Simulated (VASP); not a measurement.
# Pd (Fm-3m) in VASP: relaxation of cell and atoms with PBEsol

Aim: the relaxation of cell and atoms of Pd with PBEsol.

Program: VASP 6.6.1. These are calculated values, not measurements. Logs are shortened: lines on timing, memory, paths and dates and some standing lists are left out, and cuts for length are marked.

### 1 The cell of the first run

Symmetry: Fm-3m, No. 225, cubic system. Conventional cell: a = 3.880 Å, b = 3.880 Å, c = 3.880 Å, α = 90.00°, β = 90.00°, γ = 90.00°. Pd (site symmetry m-3m) has 12 Pd at 2.74 Å within 3.6 Å.

### 2 Relaxation of cell and atoms, PBEsol

Contents of INCAR:

```
ALGO = Normal
EDIFF = 1E-7
EDIFFG = -0.002
ENCUT = 500
GGA = PS
GGA_COMPAT = F
IBRION = 2
ISIF = 3
ISMEAR = 0
LASPH = T
LCHARG = F
LREAL = F
LWAVE = F
NELM = 120
NELMIN = 4
NSW = 100
PREC = Accurate
SIGMA = 0.1
```

Contents of KPOINTS:

```
k-points
0
Gamma
  18 18 18
```

Contents of POSCAR:

```
Pd
1.0
    0.0000000000      1.9400000000      1.9400000000
    1.9400000000      0.0000000000      1.9400000000
    1.9400000000      1.9400000000      0.0000000000
Pd
1
Direct
    0.0000000000      0.0000000000      0.0000000000
```

Potentials or basis: VASP PAW PBE potentials, release 64 (Pd).

Launch:

```
cat potpaw_PBE.64/Pd/POTCAR > POTCAR
mpirun -np 1 vasp_std > vasp.out
```

OUTCAR:

```text
EDIFF = 1E-7
   EDIFFG = -0.002
   ENCUT = 500
   GGA = PS
   IBRION = 2
   ISIF = 3
   ISMEAR = 0
   LASPH = T
   LREAL = F
   NELM = 120
   NELMIN = 4
   NSW = 100
   PREC = Accurate

 ion  position               nearest neighbor table
   1  0.000  0.000  0.000-

  LATTYP: Found a face centered cubic cell.
 ALAT       =     3.8800000000

  Lattice vectors:

 A1 = (   0.0000000000,   1.9400000000,   1.9400000000)
 A2 = (   1.9400000000,   0.0000000000,   1.9400000000)
 A3 = (   1.9400000000,   1.9400000000,   0.0000000000)

Analysis of symmetry for initial positions (statically):
=====================================================================
 Subroutine PRICEL returns:
 Original cell was already a primitive cell.

 Routine SETGRP: Setting up the symmetry group for a
 face centered cubic supercell.

 Subroutine GETGRP returns: Found 48 space group operations
 (whereof 48 operations were pure point group operations)
 out of a pool of 48 trial point group operations.

The static configuration has the point symmetry O_h .

Analysis of symmetry for dynamics (positions and initial velocities):
=====================================================================
 Subroutine PRICEL returns:
 Original cell was already a primitive cell.

 Routine SETGRP: Setting up the symmetry group for a
 face centered cubic supercell.

 Subroutine GETGRP returns: Found 48 space group operations
 (whereof 48 operations were pure point group operations)
 out of a pool of 48 trial point group operations.

The dynamic configuration has the point symmetry O_h .

 Subroutine INISYM returns: Found 48 space group operations
 (whereof 48 operations are pure point group operations),
 and found     1 'primitive' translations

----------------------------------------------------------------------------------------

                                     Primitive cell

  volume of cell :      14.6028

  direct lattice vectors                    reciprocal lattice vectors
     0.000000000  1.940000000  1.940000000    -0.257731959  0.257731959  0.257731959
     1.940000000  0.000000000  1.940000000     0.257731959 -0.257731959  0.257731959
     1.940000000  1.940000000  0.000000000     0.257731959  0.257731959 -0.257731959

  length of vectors
     2.743574311  2.743574311  2.743574311     0.446404847  0.446404847  0.446404847

  position of ions in fractional coordinates (direct lattice)
     0.000000000  0.000000000  0.000000000

  ion indices of the primitive-cell ions
   primitive index   ion index
                 1           1

----------------------------------------------------------------------------------------

 KPOINTS: k-points

Automatic generation of k-mesh.
 Grid dimensions read from file:
 generate k-points for:   18   18   18

 Generating k-lattice:

  Cartesian coordinates                     Fractional coordinates (reciprocal lattice)
    -0.014318442  0.014318442  0.014318442     0.055555556  0.000000000  0.000000000
     0.014318442 -0.014318442  0.014318442     0.000000000  0.055555556  0.000000000
     0.014318442  0.014318442 -0.014318442     0.000000000  0.000000000  0.055555556

  Length of vectors
     0.024800269  0.024800269  0.024800269

  Shift w.r.t. Gamma in fractional coordinates (k-lattice)
     0.000000000  0.000000000  0.000000000

 Subroutine IBZKPT returns following result:
 ===========================================

 Found    195 irreducible k-points:

 Following reciprocal coordinates:
            Coordinates               Weight
  0.000000  0.000000  0.000000      1.000000
  0.055556  0.000000  0.000000      8.000000
  0.111111  0.000000  0.000000      8.000000
  0.166667  0.000000  0.000000      8.000000
  0.222222  0.000000  0.000000      8.000000
  0.277778  0.000000  0.000000      8.000000
[... 16 lines left out ...]
 -0.277778  0.055556  0.000000     24.000000
 -0.222222  0.055556  0.000000     24.000000
 [... further k-points ...]
   k-points           NKPTS =    195   k-points in BZ     NKDIM =    195   number of bands    NBANDS=      9
   number of dos      NEDOS =    301   number of ions     NIONS =      1
   total plane-waves  NPLWV =   8000
   dimension x,y,z NGX =    20 NGY =   20 NGZ =   20
   dimension x,y,z NGXF=    40 NGYF=   40 NGZF=   40
   ions per type =               1
   NGX,Y,Z   is equivalent  to a cutoff of  12.12, 12.12, 12.12 a.u.
   NGXF,Y,Z  is equivalent  to a cutoff of  24.24, 24.24, 24.24 a.u.
 SYSTEM =  unknown system
   PREC   = accura    normal or accurate (medium, high low for compatibility)
   ISTART =      0    job   : 0-new  1-cont  2-samecut
   ICHARG =      2    charge: 1-file 2-atom 10-const
   ISPIN  =      1    spin polarized calculation?
   LNONCOLLINEAR =      F non collinear calculations
   LSORBIT =      F    spin-orbit coupling
   LASPH  =      T    aspherical Exc in radial PAW
   ENCUT  =  500.0 eV  36.75 Ry    6.06 a.u.   5.00  5.00  5.00*2*pi/ulx,y,z
   NELM   =    120;   NELMIN=  4; NELMDL= -5     # of ELM steps
   EDIFF  = 0.1E-06   stopping-criterion for ELM
   LREAL  =      F    real-space projection
   EDIFFG = -.2E-02   stopping-criterion for IOM
   NSW    =    100    number of steps for IOM
   IBRION =      2    ionic relax: 0-MD 1-quasi-New 2-CG
   NFREE  =      1    steps in history (QN), initial steepest desc. (CG)
   ISIF   =      3    stress and relaxation
   ISYM   =      2    0-nonsym 1-usesym 2-fastsym
   POTIM  = 0.5000    time-step for ionic-motion
   TEBEG  =    0.0;   TEEND  =   0.0 temperature during run
   PSTRESS=    0.0 pullay stress
   NELECT =      10.0000    total number of electrons
   NUPDOWN=      -1.0000    fix difference up-down
   EMIN   =  10.00;   EMAX   =-10.00  energy-range for DOS
   EFERMI =   0.00;   METHOD = LEGACY
   ISMEAR =     0;   SIGMA  =   0.10  broadening in eV -4-tet -1-fermi 0-gaus
   EFERMI_NEDOS =   21; number of points for ismear=-14 and -15
   IALGO  =     38    algorithm
   IMIX   =      4    mixing-type and parameters
     AMIX     =   0.40;   BMIX     =  1.00
     AMIX_MAG =   1.60;   BMIX_MAG =  1.00
  volume/ion in A,a.u.               =      14.60        98.54
  Fermi-wavevector in a.u.,A,eV,Ry     =   1.442989  2.726854 28.330296  2.082218
  Thomas-Fermi vector in A             =   2.561447
   LORBIT       =      0    0 simple, 1 ext, 2 COOP (PROOUT), +10 PAW based schemes
   GGA     = PS    functional components
   LHFCALC =     F    Hartree Fock is set to
   AEXX    =    0.0000 exact exchange contribution
   IVDW    =     0    specifies the selected vdW correction
   LEPSILON=     F    determine dielectric tensor
   LRPA    =     F    only Hartree local field effects (RPA)
 conjugate gradient relaxation of ions
 non-spin polarized calculation
 Gauss-broadening in eV      SIGMA  =   0.10
  energy-cutoff  :      500.00
  volume of cell :       14.60
 maximum number of plane-waves:       388
   NGX =  9   NGY =  9   NGZ =  9

--------------------------------------- Ionic step        1  -------------------------------------------

 number of electron      10.0000001 magnetization

 Free energy of the ion-electron system (eV)
  ---------------------------------------------------
  ext. energy  EPLUGINS =         0.00000000
  ---------------------------------------------------
  free energy    TOTEN  =        -5.96921327 eV

  energy without entropy =       -5.95764704  energy(sigma->0) =       -5.96343016

------------------------ aborting loop because EDIFF is reached ----------------------------------------

  FORCE on cell =-STRESS in cart. coord.  units (eV):
  Direction    XX          YY          ZZ          XY          YZ          ZX
  --------------------------------------------------------------------------------------
  -------------------------------------------------------------------------------------
  Total       -0.0972840     -0.0972840     -0.0972840      0.0000000      0.0000000      0.0000000
  in kB      -10.6737470    -10.6737470    -10.6737470      0.0000000      0.0000000      0.0000000
  external PRESSURE =     -10.6737470 kB  Pullay stress =       0.0000000 kB
[... 20 lines left out ...]
  energy  without entropy=       -5.9576470411  energy(sigma->0) =       -5.96343016

--------------------------------------- Ionic step        2  -------------------------------------------

 number of electron      10.0000003 magnetization

 E-fermi :  10.0386     XC(G=0): -13.5309

 val. band max:       10.0377630818   @ k =  -0.4444   0.3889   0.1111
 cond. band min:      10.0399268780   @ k =   0.5000   0.1111   0.0000
 fundamental gap:      0.0021637961
 Fermi energy:        10.0386456331

 k-point     1 :       0.0000    0.0000    0.0000
  band No.  band energies     occupation
      1       2.6043      2.00000
      2       7.0677      2.00000
      3       7.0677      2.00000
      4       7.0677      2.00000
      5       8.7665      2.00000
      6       8.7665      2.00000
      7      27.1695      0.00000
      8      32.0790      0.00000
      9      32.0790      0.00000
[... 308 lines left out ...]
  energy  without entropy=       -5.9574270022  energy(sigma->0) =       -5.96309322

--------------------------------------- Ionic step        3  -------------------------------------------

 number of electron      10.0000002 magnetization

 Free energy of the ion-electron system (eV)
  ---------------------------------------------------
  ext. energy  EPLUGINS =         0.00000000
  ---------------------------------------------------
  free energy    TOTEN  =        -5.96947623 eV

  energy without entropy =       -5.95799865  energy(sigma->0) =       -5.96373744

 E-fermi :   9.8861     XC(G=0): -13.4762

 val. band max:        9.8849621961   @ k =  -0.4444   0.3889   0.1111
 cond. band min:       9.8868517000   @ k =   0.5000   0.1111   0.0000
 fundamental gap:      0.0018895039
 Fermi energy:         9.8861419135

 k-point     1 :       0.0000    0.0000    0.0000
  band No.  band energies     occupation
      1       2.5222      2.00000
      2       6.9573      2.00000
      3       6.9573      2.00000
      4       6.9573      2.00000
      5       8.6320      2.00000
      6       8.6320      2.00000
      7      27.0157      0.00000
      8      31.8747      0.00000
      9      31.8747      0.00000
[... 304 lines left out ...]
  FREE ENERGIE OF THE ION-ELECTRON SYSTEM (eV)
  ---------------------------------------------------
  free  energy   TOTEN  =        -5.9694762332 eV

  energy  without entropy=       -5.9579986453  energy(sigma->0) =       -5.96373744

 reached required accuracy - stopping structural energy minimisation
```

It took 69 s on 1 thread of Intel Xeon 8481C, shared host; peak memory 0.15 GiB.

Results:

| Item | Value |
| --- | --- |
| Free energy | -5.9695 eV |
| Relaxed volume | 14.52 Å³/atom |
| Relaxed cell | a = 2.739 Å, b = 2.739 Å, c = 2.739 Å, α = 60.00°, β = 60.00°, γ = 60.00° |
| Space group after relaxing (to 0.1 Å) | Fm-3m (No. 225) |
| Energy gained by relaxing | 0.3 meV/atom |
| Ionic steps | 3 |
| Pressure after relaxing | 0.0 GPa |
| Band gap on the k mesh | zero (bands 5 and 6 overlap by 1.63 eV) |

Step by step:
```tsv
step	energy change (eV)	largest force (eV/Å)	pressure (GPa)	volume (Å³)
1	0.0000	0.0000	-1.07	14.60
2	0.0005	0.0000	1.84	14.40
3	-0.0003	0.0000	0.01	14.52
```

Final structure:
```yaml
crystal:
  lattice:
    - [0.00000, 1.93654, 1.93654]
    - [1.93654, 0.00000, 1.93654]
    - [1.93654, 1.93654, 0.00000]
  atoms:
    - { symbol: Pd, position: [0.00000, 0.00000, 0.00000] }
```

Caveat: the PAW data sets were made with another functional, which shifts forces and pressure a little.
